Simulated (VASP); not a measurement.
The system is Al.

```
Al
1.0
     0.00000    3.02335    3.02335
     3.02335    0.00000    3.02335
     3.02335    3.02335    0.00000
Al
2
Cartesian
  0.0000 0.0000 0.0000
  1.5117 1.5117 1.5117
```

Base run:

| Quantity | Value |
| --- | --- |
| Program | VASP 6.6.1 |
| Functional | r2SCAN |
| Potentials or basis | VASP PAW PBE potentials, release 64 (Al) |
| Cutoff | 520 eV |
| k mesh | 9 × 9 × 9 |
| Occupations | fermi-dirac, width 0.08 eV |
| Spin | no spin polarisation |

Its results: band gap on the k mesh zero (band 3 reaches 4.95 eV, above the bottom of band 4 at 1.67 eV); pressure -0.5 GPa.

Problem. The run is repeated on the same cell with these changes: functional from r2SCAN to PBEsol. What comes out?

Solution. Band gap on the k mesh zero (band 3 reaches 4.85 eV, above the bottom of band 4 at 1.73 eV); pressure -1.0 GPa.

Caveats: the PAW data sets were made with another functional, which shifts forces and pressure a little.

Cost: of two timed runs behind this (inputs of 2 atoms), the shorter needed 14 s of wall time and the longer 52 s, on one MPI rank of Intel Xeon Platinum 8488C (Sapphire Rapids). Launch command: `mpirun -np 1 vasp_std > vasp.out`. The hosts were shared with other jobs.
